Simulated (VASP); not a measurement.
Input of a VASP 6.6.1 run:

Contents of INCAR:

```
SYSTEM = Bi2Se3
  PREC = Accurate
  ENCUT = 500
  EDIFF = 1E-6
  ISMEAR = -1
  SIGMA = 0.05
  LREAL = .False.
  LASPH = .True.
  NELM = 120
  ALGO = Normal
  ISIF = 2
  LWAVE = .False.
  LCHARG = .False.
  GGA = LIBXC
  LIBXC1 = GGA_X_B88
  LIBXC2 = GGA_C_PBE
  NBANDS = 32
  GGA_COMPAT = .False.
```

KPOINTS

```
Automatic mesh
0
Gamma
  8 8 8
  0 0 0
```

POSCAR

```
Bi2Se3
1.0
    2.0987597050      1.2117194806      9.6709442292
   -2.0987597050      1.2117194806      9.6709442292
    0.0000000000     -2.4234389614      9.6709442292
Bi Se
2 3
Direct
    0.5992000000      0.5992000000      0.5992000000
    0.4008000000      0.4008000000      0.4008000000
    0.7883000000      0.7883000000      0.7883000000
    0.2117000000      0.2117000000      0.2117000000
    0.0000000000      0.0000000000      0.0000000000
```

Potentials or basis: VASP PAW PBE potentials, release 64 (Bi_d, Se).

Command:

```console
$ cat potpaw_PBE.64/Bi_d/POTCAR potpaw_PBE.64/Se/POTCAR > POTCAR
$ mpirun -np 1 vasp_std > vasp.out
```

(1) What does it give for the pressure?

(2) Estimate the largest force.

(3) Estimate the band gap on the k mesh.

## Answers

(1) 0.0 GPa.

(2) 0.139 eV/Å.

(3) 0.24 eV.

Caveat: the PAW data sets were made with another functional, which shifts forces and pressure a little; spin-orbit coupling is left out, which moves the levels of the heavy elements.

Timing: the VASP run behind this (5 atoms in its input) took 30 min of wall time on one MPI rank of Intel Xeon Platinum 8375C (Ice Lake). The host was shared with other jobs.
